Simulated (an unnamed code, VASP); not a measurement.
LiH in VASP and in the unnamed code

INCAR

```
SYSTEM = LiH
PREC = Accurate ; ENCUT = 750
EDIFF = 1E-6 ; ISMEAR = -1
SIGMA = 0.02 ; LREAL = .False.
LASPH = .True. ; NELM = 120
ALGO = Normal ; ISIF = 2
LWAVE = .False. ; LCHARG = .False.
GGA = PE ; NBANDS = 9
GGA_COMPAT = .False.
```

The input KPOINTS:

```
regular mesh
0
Gamma
  10 10 10
  0 0 0
```

File POSCAR:

```
LiH
1.0
   -0.0597893975      2.0029948923      2.0029948923
    2.0029948923     -0.0597893975      2.0029948923
    1.9432054948      1.9432054948      0.0000000000
Li H
1 1
Direct
    0.0000000000      0.0000000000      0.0000000000
    0.5000000000      0.5000000000      0.5000000000
```

Input for the unnamed code:

```yaml
crystal:
  lattice:
    - [-0.0597893975, 2.0029948923, 2.0029948923]
    - [2.0029948923, -0.0597893975, 2.0029948923]
    - [1.9432054948, 1.9432054948, 0.0]
  atoms:
    - { symbol: Li, position: [0.0, 0.0, 0.0] }
    - { symbol: H, position: [0.5, 0.5, 0.5] }
kpoints:
  mp_grid: { grid: [10, 10, 10] }
  band_path:
    path:
      - [0.0, 0.0, 0.0]
      - [0.5, 0.0, 0.5]
      - [0.625, 0.25, 0.625]
      - [0.375, 0.375, 0.75]
      - [0.5, 0.5, 0.5]
      - [0.5, 0.25, 0.75]
      - [0.0, 0.5, 0.5]
      - [0.5, 0.5, 0.0]
    npoints: 1
hamiltonian:
  xc: pbe
scf:
  occupations: { method: fermi_dirac, width: 0.02 }
  n_extra_bands: 4
output:
  forces: true
  stress: true
  eigenvalues: true
```

Change from the starting cell: shear_xy strain -6.0%.

Alike in both runs: task single point; functional PBE; k mesh 10 × 10 × 10; occupations fermi-dirac, width 0.02 eV; no spin polarisation.

```csv
,VASP,unnamed code
version,VASP 6.6.1,unnamed code
potentials or method,"VASP PAW PBE potentials, release 64 (Li_sv, H)","plane waves, PAW"
plane-wave cutoff (eV),750,420
valence electrons in the cell,4,4
```

|  | VASP | unnamed code | unnamed code less VASP |
| --- | --- | --- | --- |
| gap on the k mesh at the Fermi level (eV) | 2.95 | 2.96 | +0.005 |
| pressure (GPa) | -0.1 | 0.1 | +0.20 |
| traceless stress, the component that is largest in VASP (GPa) | 2.92 | 2.92 | +0.003 |

The functional is the same, so the differences come from potentials, cutoffs and numerics.

Run times:

|  | VASP | unnamed code |
| --- | --- | --- |
| wall time | not given | 0.71 s |
| run on | 1 core | 4 threads |
| processor | Intel Xeon 8259CL | not recorded |
| launch command | `mpirun -np 1 vasp_std > vasp.out` | `dft run input.yaml --threads 4 --pin off --max-ram 3686MiB --backend cpu --events-out ev --progress --plain --runs-dir out` |

Each run was timed once on a shared host, so it is rough. A run may also have computed things that aren't shown. The unnamed code was a development build. These times show the scale of the cost.
